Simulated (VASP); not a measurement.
# Au (a cell with a defect) in VASP: further runs

The runs below take Au (a cell with a defect) through single point, with PBEsol, PBE, LDA.

All numbers are computed with VASP 6.6.1; they aren't measurements. Logs are shortened: lines on timing, memory, paths and dates and some standing lists are left out, and cuts for length are marked.

## Step 1: The cell of the first run

The cell holds a defect, 15 atoms: a = 7.203 Å, b = 7.203 Å, c = 7.203 Å, α = 109.47°, β = 109.47°, γ = 109.47°.

## Step 2: Single point, PBEsol

File INCAR:

```
SYSTEM = Au
PREC = Accurate
ENCUT = 400
EDIFF = 1E-6
ISMEAR = 1
SIGMA = 0.1
LREAL = .False.
LASPH = .True.
NELM = 120
ALGO = Normal
ISIF = 2
LWAVE = .False.
LCHARG = .False.
GGA = PS
NBANDS = 96
GGA_COMPAT = .False.
```

File KPOINTS:

```
regular mesh
0
Gamma
  3 3 3
  0 0 0
```

File POSCAR:

```
Au
1.0
   -4.1583739400      4.1583739400      4.1583739400
    4.1583739400     -4.1583739400      4.1583739400
    4.1583739400      4.1583739400     -4.1583739400
Au
15
Direct
    0.0045224000      0.0076387000      0.0037653700
    0.0049417000      0.2541475400      0.7580479500
    0.0046324400      0.4999857100      0.4959880400
    0.0046773100      0.7460586500      0.2496998900
    0.2507224100      0.0000118700      0.7496864000
    0.2508018700      0.2539697200      0.4961386500
    0.2509492700      0.7464306500      0.0037543000
    0.4970271400     -0.0075812200      0.4960151700
    0.4968004900      0.2539479600      0.2497351200
    0.4972127500      0.5002115700      0.0038220300
    0.4969822400      0.7461811200      0.7423031500
    0.7508655000      0.0001157200      0.2501826100
    0.7583264200      0.2536587700      0.0036698000
    0.7508171300      0.4999153900      0.7498456200
    0.7432743300      0.7462843200      0.4962295800
```

Potentials or basis: VASP PAW PBE potentials, release 64 (Au).

On the command line:

```
$ cat potpaw_PBE.64/Au/POTCAR > POTCAR
$ mpirun -np 1 vasp_std > vasp.out
```

OUTCAR:

```text
SYSTEM = Au
   PREC = Accurate
   ENCUT = 400
   EDIFF = 1E-6
   ISMEAR = 1
   LREAL = .False.
   LASPH = .True.
   NELM = 120
   ISIF = 2
   GGA = PS

 ion  position               nearest neighbor table
   1  0.005  0.008  0.004-  13 2.89   2 2.89   9 2.90   6 2.90  12 2.94   5 2.94   4 2.99  15 2.99
                            11 2.99  14 2.99   7 2.99
   2  0.005  0.254  0.758-   1 2.89  13 2.89  10 2.89   7 2.90  14 2.94   5 2.94  12 2.99   6 2.99
                            15 2.99   3 2.99   8 2.99
   3  0.005  0.500  0.496-   6 2.89  13 2.90  11 2.90   4 2.90  12 2.94   5 2.94  14 2.99  15 2.99
                             7 2.99   9 2.99   2 2.99
   4  0.005  0.746  0.250-   7 2.89   8 2.90   3 2.90  13 2.90  14 2.94   5 2.94  10 2.99   1 2.99
                            12 2.99   6 2.99  15 2.99
   5  0.251  0.000  0.750-   2 2.94   8 2.94   4 2.94   3 2.94   9 2.94  11 2.94  10 2.94   1 2.94
                            15 2.98   6 2.98  13 2.99   7 2.99
   6  0.251  0.254  0.496-   3 2.89  11 2.89   1 2.90   9 2.90  12 2.94  14 2.94   5 2.98  10 2.99
                             8 2.99   2 2.99   4 2.99
   7  0.251  0.746  0.004-   4 2.89   8 2.89   2 2.90  10 2.90  12 2.94  14 2.94  11 2.99   9 2.99
                             5 2.99   1 2.99   3 2.99
   8  0.497  0.992  0.496-   7 2.89   4 2.90  15 2.90  11 2.90  12 2.94   5 2.94  14 2.98  13 2.99
                             6 2.99   9 2.99   2 2.99
   9  0.497  0.254  0.250-  10 2.89   1 2.90  15 2.90   6 2.90   5 2.94  14 2.94   7 2.99  13 2.99
                            12 2.99   8 2.99   3 2.99
  10  0.497  0.500  0.004-   9 2.89   2 2.89  15 2.90   7 2.90  12 2.94   5 2.94  14 2.98   4 2.99
                            11 2.99  13 2.99   6 2.99
  11  0.497  0.746  0.742-   6 2.89   3 2.90  15 2.90   8 2.90   5 2.94  14 2.94  13 2.99   7 2.99
                            10 2.99   1 2.99  12 2.99
  12  0.751  0.000  0.250-   8 2.94   3 2.94  15 2.94  10 2.94   7 2.94   6 2.94  13 2.94   1 2.94
                             2 2.99   4 2.99  11 2.99   9 2.99
  13  0.758  0.254  0.004-   1 2.89   2 2.89   3 2.90   4 2.90  12 2.94  14 2.94  11 2.99   5 2.99
                             9 2.99   8 2.99  10 2.99
  14  0.751  0.500  0.750-   4 2.94   2 2.94  15 2.94   6 2.94  13 2.94  11 2.94   9 2.94   7 2.94
                             8 2.98  10 2.98   3 2.99   1 2.99
  15  0.743  0.746  0.496-   9 2.90  11 2.90   8 2.90  10 2.90  12 2.94  14 2.94   5 2.98   1 2.99
                             3 2.99   2 2.99   4 2.99

  LATTYP: Found a body centered cubic cell.
 ALAT       =     8.3167478800

  Lattice vectors:

 A1 = (  -4.1583739400,   4.1583739400,   4.1583739400)
 A2 = (   4.1583739400,  -4.1583739400,   4.1583739400)
 A3 = (   4.1583739400,   4.1583739400,  -4.1583739400)

Analysis of symmetry for initial positions (statically):
=====================================================================
 Subroutine PRICEL returns:
 Original cell was already a primitive cell.

 Routine SETGRP: Setting up the symmetry group for a
 body centered cubic supercell.

 Subroutine GETGRP returns: Found  1 space group operations
 (whereof  1 operations were pure point group operations)
 out of a pool of 48 trial point group operations.

The static configuration has the point symmetry C_1 .

Analysis of symmetry for dynamics (positions and initial velocities):
=====================================================================
 Subroutine PRICEL returns:
 Original cell was already a primitive cell.

 Routine SETGRP: Setting up the symmetry group for a
 body centered cubic supercell.

 Subroutine GETGRP returns: Found  1 space group operations
 (whereof  1 operations were pure point group operations)
 out of a pool of 48 trial point group operations.

The dynamic configuration has the point symmetry C_1 .

 Subroutine INISYM returns: Found  1 space group operations
 (whereof  1 operations are pure point group operations),
 and found     1 'primitive' translations

----------------------------------------------------------------------------------------

                                     Primitive cell

  volume of cell :     287.6276

  direct lattice vectors                    reciprocal lattice vectors
    -4.158373940  4.158373940  4.158373940     0.000000000  0.120239307  0.120239307
[... 64 lines left out ...]

 Found     14 irreducible k-points:

 Following reciprocal coordinates:
            Coordinates               Weight
  0.000000  0.000000  0.000000      1.000000
  0.333333  0.000000  0.000000      2.000000
  0.000000  0.333333  0.000000      2.000000
  0.000000  0.000000  0.333333      2.000000
  0.333333  0.000000 -0.333333      2.000000
  0.333333 -0.333333  0.000000      2.000000
  0.000000  0.333333 -0.333333      2.000000
  0.333333  0.333333  0.000000      2.000000
  0.000000  0.333333  0.333333      2.000000
  0.333333  0.000000  0.333333      2.000000
 -0.333333 -0.333333 -0.333333      2.000000
 -0.333333  0.333333  0.333333      2.000000
  0.333333 -0.333333  0.333333      2.000000
  0.333333  0.333333 -0.333333      2.000000
   k-points           NKPTS =     14   k-points in BZ     NKDIM =     14   number of bands    NBANDS=     96
   number of dos      NEDOS =    301   number of ions     NIONS =     15
   total plane-waves  NPLWV = 110592
   dimension x,y,z NGX =    48 NGY =   48 NGZ =   48
   dimension x,y,z NGXF=    96 NGYF=   96 NGZF=   96
   ions per type =              15
   NGX,Y,Z   is equivalent  to a cutoff of  11.08, 11.08, 11.08 a.u.
   NGXF,Y,Z  is equivalent  to a cutoff of  22.16, 22.16, 22.16 a.u.
 SYSTEM =  Au
   PREC   = accura    normal or accurate (medium, high low for compatibility)
   ISTART =      0    job   : 0-new  1-cont  2-samecut
   ICHARG =      2    charge: 1-file 2-atom 10-const
   ISPIN  =      1    spin polarized calculation?
   LNONCOLLINEAR =      F non collinear calculations
   LSORBIT =      F    spin-orbit coupling
   LASPH  =      T    aspherical Exc in radial PAW
   ENCUT  =  400.0 eV  29.40 Ry    5.42 a.u.  11.75 11.75 11.75*2*pi/ulx,y,z
   NELM   =    120;   NELMIN=  2; NELMDL= -5     # of ELM steps
   EDIFF  = 0.1E-05   stopping-criterion for ELM
   LREAL  =      F    real-space projection
   EDIFFG = 0.1E-04   stopping-criterion for IOM
   NSW    =      0    number of steps for IOM
   IBRION =     -1    ionic relax: 0-MD 1-quasi-New 2-CG
   NFREE  =      0    steps in history (QN), initial steepest desc. (CG)
   ISIF   =      2    stress and relaxation
   ISYM   =      2    0-nonsym 1-usesym 2-fastsym
   POTIM  = 0.5000    time-step for ionic-motion
   TEBEG  =    0.0;   TEEND  =   0.0 temperature during run
   PSTRESS=    0.0 pullay stress
   NELECT =     165.0000    total number of electrons
   NUPDOWN=      -1.0000    fix difference up-down
   EMIN   =  10.00;   EMAX   =-10.00  energy-range for DOS
   EFERMI =   0.00;   METHOD = LEGACY
   ISMEAR =     1;   SIGMA  =   0.10  broadening in eV -4-tet -1-fermi 0-gaus
   EFERMI_NEDOS =   21; number of points for ismear=-14 and -15
   IALGO  =     38    algorithm
   IMIX   =      4    mixing-type and parameters
     AMIX     =   0.40;   BMIX     =  1.00
     AMIX_MAG =   1.60;   BMIX_MAG =  1.00
  volume/ion in A,a.u.               =      19.18       129.40
  Fermi-wavevector in a.u.,A,eV,Ry     =   1.360273  2.570542 25.175424  1.850341
  Thomas-Fermi vector in A             =   2.486949
   LORBIT       =      0    0 simple, 1 ext, 2 COOP (PROOUT), +10 PAW based schemes
   GGA     = PS    functional components
   LHFCALC =     F    Hartree Fock is set to
   AEXX    =    0.0000 exact exchange contribution
   IVDW    =     0    specifies the selected vdW correction
   LEPSILON=     F    determine dielectric tensor
   LRPA    =     F    only Hartree local field effects (RPA)
 non-spin polarized calculation
 Methfessel and Paxton  Order N= 1 SIGMA  =   0.10
  energy-cutoff  :      400.00
  volume of cell :      287.63
 maximum number of plane-waves:      5242
   NGX = 23   NGY = 23   NGZ = 23

 number of electron     165.0000009 magnetization

 Free energy of the ion-electron system (eV)
  ---------------------------------------------------
  ext. energy  EPLUGINS =         0.00000000
  ---------------------------------------------------
  free energy    TOTEN  =       -57.25149426 eV

  energy without entropy =      -57.23076355  energy(sigma->0) =      -57.24458402

 E-fermi :   7.3625     XC(G=0): -12.1282

 val. band max:        7.3461905149   @ k =   0.0000   0.3333  -0.3333
 cond. band min:       7.4983735156   @ k =   0.0000   0.0000   0.3333
 fundamental gap:      0.1521830007
 Fermi energy:         7.3624975918

 k-point     1 :       0.0000    0.0000    0.0000
  band No.  band energies     occupation
      1      -1.4729      2.00000
      2       1.0127      2.00000
      3       1.2958      2.00000
      4       1.2968      2.00000
      5       1.4013      2.00000
      6       1.4014      2.00000
[... 1347 lines left out ...]
     93      11.6407      0.00000
     94      11.8914      0.00000
 [bands above 94 left out]

------------------------ aborting loop because EDIFF is reached ----------------------------------------

  FORCE on cell =-STRESS in cart. coord.  units (eV):
  Direction    XX          YY          ZZ          XY          YZ          ZX
  --------------------------------------------------------------------------------------
  -------------------------------------------------------------------------------------
  Total      -19.5410939    -19.5447899    -19.5549901     -0.0005652      0.0007813      0.0001081
  in kB     -108.8501024   -108.8706902   -108.9275083     -0.0031485      0.0043520      0.0006021
  external PRESSURE =    -108.8827670 kB  Pullay stress =       0.0000000 kB

 VOLUME and BASIS-vectors are now :
 -----------------------------------------------------------------------------
  energy-cutoff  :      400.00
  volume of cell :      287.63
      direct lattice vectors                 reciprocal lattice vectors
    -4.158373940  4.158373940  4.158373940     0.000000000  0.120239307  0.120239307
     4.158373940 -4.158373940  4.158373940     0.120239307  0.000000000  0.120239307
     4.158373940  4.158373940 -4.158373940     0.120239307  0.120239307  0.000000000

 POSITION                                       TOTAL-FORCE (eV/Angst)
 -----------------------------------------------------------------------------------
      0.02862      0.00270      0.03491        -0.053786      0.001450     -0.052577
      4.18854      2.11596     -2.07486        -0.055916     -0.056117      0.000411
      4.12237      0.00264      0.03589         0.055030     -0.000540     -0.053919
      4.12129     -2.04460      2.08350         0.056115     -0.052060     -0.000868
      2.07493      4.16002     -2.07483         0.000602      0.001106     -0.000370
      2.07630      2.04996      0.03590        -0.002646      0.053777     -0.053896
      2.07601     -2.04479      4.13187        -0.001577     -0.053782      0.052272
      4.12264      0.00259      4.13106         0.054448      0.001452      0.051812
      0.02862      2.04836      2.08340        -0.052598      0.055992     -0.000411
      0.02836      0.00342      4.13177        -0.052680     -0.000780      0.051594
      4.12304      2.05051      2.08276         0.052956      0.051571      0.002067
     -2.08155      4.16225      2.08251        -0.000746      0.000019      0.002079
     -2.08334      2.11386      4.19295         0.001952     -0.053372     -0.052683
      2.07480      4.16148      2.08288        -0.000636     -0.001215      0.001317
      2.07602      2.05099      4.13063        -0.000520      0.052500      0.053172
 -----------------------------------------------------------------------------------
    total drift:                                0.000070     -0.000074     -0.000120

  FREE ENERGIE OF THE ION-ELECTRON SYSTEM (eV)
  ---------------------------------------------------
  free  energy   TOTEN  =       -57.2514942605 eV

  energy  without entropy=      -57.2307635463  energy(sigma->0) =      -57.24458402
```

It took 6.6 min on 1 thread of Oxide Virtual Turin-like, shared host; peak memory 0.39 GiB.

What came out:

* Free energy: -57.2515 eV
* Pressure: -10.9 GPa
* Largest force: 0.079 eV/Å
* Band gap on the k mesh: zero (an odd number of electrons rules out a gap without spin polarisation)

Forces on the atoms (eV/Å):
```
Au  -0.054  0.001 -0.053
Au  -0.056 -0.056  0.000
Au   0.055 -0.001 -0.054
Au   0.056 -0.052 -0.001
Au   0.001  0.001  0.000
Au  -0.003  0.054 -0.054
Au  -0.002 -0.054  0.052
Au   0.054  0.001  0.052
Au  -0.053  0.056  0.000
Au  -0.053 -0.001  0.052
Au   0.053  0.052  0.002
Au  -0.001  0.000  0.002
Au   0.002 -0.053 -0.053
Au  -0.001 -0.001  0.001
Au  -0.001  0.052  0.053
```

Levels at points of the mesh, in eV from the Fermi level:
| k point | band 78 | band 79 | band 80 | band 81 | band 82 | band 83 | band 84 | band 85 | band 86 | band 87 |
| --- | --- | --- | --- | --- | --- | --- | --- | --- | --- | --- |
| (0.00, 0.00, 0.00) | -0.43 | -0.43 | -0.34 | -0.34 | -0.07 | -0.07 | -0.07 | -0.03 | -0.03 | -0.03 |

Caveat: the PAW data sets were made with another functional, which shifts forces and pressure a little; spin-orbit coupling is left out, which moves the levels of the heavy elements.

## Step 3: Single point, PBE

File INCAR:

```
PREC = Accurate
ENCUT = 400
EDIFF = 1E-6
ISMEAR = 1
SIGMA = 0.1
LREAL = False
LASPH = True
NELM = 120
ALGO = Normal
ISIF = 2
LWAVE = False
LCHARG = False
GGA = PE
NBANDS = 96
GGA_COMPAT = False
```

File KPOINTS:

```
Automatic mesh
0
Gamma
  3 3 3
```

File POSCAR:

```
Au
1.0
   -4.1583739400      4.1583739400      4.1583739400
    4.1583739400     -4.1583739400      4.1583739400
    4.1583739400      4.1583739400     -4.1583739400
Au
15
Direct
    0.2443825434      0.4858736923      0.2421875749
   -0.0018834285      0.2397266370      0.7497779288
   -0.0019225063      0.4934019955      0.4959357984
   -0.0019421053      0.7472927026      0.2421142289
    0.2441989380     -0.0064644259      0.7499724760
    0.2443194178      0.2395670794      0.4883105823
    0.2442258716      0.7473992346     -0.0040739482
    0.4981655161     -0.0065571304      0.4960038539
    0.4905090378      0.2395928106      0.2421654509
    0.4981729709      0.4934600711     -0.0040340287
    0.5057944596      0.7472604785      0.7499409733
    0.7520848402     -0.0065686733      0.2420496604
    0.7519487293      0.2395521698     -0.0041298595
    0.7519242004      0.5010202377      0.7497994517
    0.7520829163      0.7473494555      0.5037770846
```

Potentials or basis: VASP PAW PBE potentials, release 64 (Au).

On the command line:

```
$ cat potpaw_PBE.64/Au/POTCAR > POTCAR
$ mpirun -np 1 vasp_std > vasp.out
```

Run time: 7.7 min. Hardware: 1 thread of Oxide Virtual Turin-like, shared host; peak memory 0.38 GiB.

The run converged. Its results:

- Free energy: -47.6443 eV
- Pressure: -3.5 GPa
- Largest force: 0.010 eV/Å
- Band gap on the k mesh: zero (an odd number of electrons rules out a gap without spin polarisation)

Forces on the atoms (eV/Å):
```
Au   0.004  0.000  0.003
Au   0.000 -0.002  0.004
Au  -0.001  0.000  0.003
Au  -0.002  0.008 -0.003
Au  -0.008 -0.001  0.007
Au   0.004  0.003  0.002
Au  -0.004  0.008 -0.003
Au  -0.002 -0.001 -0.003
Au   0.002  0.003  0.005
Au   0.003  0.000 -0.003
Au  -0.003 -0.008 -0.002
Au   0.007 -0.001 -0.006
Au   0.006 -0.002  0.000
Au  -0.003 -0.002 -0.002
Au  -0.003 -0.007 -0.002
```

Levels at points of the mesh, in eV from the Fermi level:
```tsv
k point	band 78	band 79	band 80	band 81	band 82	band 83	band 84	band 85	band 86	band 87
(0.00, 0.00, 0.00)	-0.45	-0.45	-0.36	-0.36	-0.09	-0.09	-0.09	-0.05	-0.05	-0.05
```

Caveat: spin-orbit coupling is left out, which moves the levels of the heavy elements.

(Continued in part 2 of 2.)

The gap in the log of VASP goes by the Fermi energy; the results here count the filled bands.